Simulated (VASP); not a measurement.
Runs of VASP 6.6.1 on AgBr. It takes space group Fm-3m (No. 225, cubic). The conventional cell has a = 5.785 Å, b = 5.785 Å, c = 5.785 Å, α = 90.00°, β = 90.00°, γ = 90.00°. Within 3.8 Å of Ag (site symmetry m-3m) lie 6 Br at 2.89 Å. Br (site symmetry m-3m) has 6 Ag at 2.89 Å within 3.8 Å. 

| cell | gap on the mesh (eV) | pressure (GPa) |
| --- | --- | --- |
| relaxed to 7 GPa from a = 4.091 Å, angles 60.0, 60.0, 90.0°, 2 atoms | 1.27 | 7.0 |
| relaxed to 10 GPa from a = 4.091 Å, angles 60.0, 60.0, 90.0°, 2 atoms | 1.30 | 10.0 |
| relaxed to 2 GPa from a = 4.091 Å, angles 60.0, 60.0, 90.0°, 2 atoms | 1.25 | 2.0 |
| relaxed to 4 GPa from a = 4.091 Å, angles 60.0, 60.0, 90.0°, 2 atoms | (a) | 4.0 |
| relaxed to 15 GPa from a = 4.091 Å, angles 60.0, 60.0, 90.0°, 2 atoms | 1.34 | 15.0 |
| relaxed to -2 GPa from a = 4.091 Å, angles 60.0, 60.0, 90.0°, 2 atoms | 1.25 | -2.0 |

Alike in all rows: level r2SCAN; potentials or basis VASP PAW PBE potentials, release 64 (Ag, Br); no spin polarisation; k mesh 8 × 8 × 8; cutoff (eV) 550; smearing gaussian 0.01 eV.

Task: Fill in the values left out.

Result: (a) 1.26.

Caveats: the cell is relaxed towards a set pressure, so the run minimises the enthalpy, not the energy; the PAW data sets were made with another functional, which shifts forces and pressure a little.

A k mesh can miss the band edges, and the runs leave out spin-orbit coupling on Ag, Br.

Cost: 6 timed runs behind this (r2SCAN cell relaxation; inputs of 2 atoms) took 3.3 to 9.9 min of wall time each (median 5.2 min), on one MPI rank of Intel Xeon Platinum 8375C (Ice Lake). Launch command: `mpirun -np 1 vasp_std > vasp.out`. The hosts were shared with other jobs.
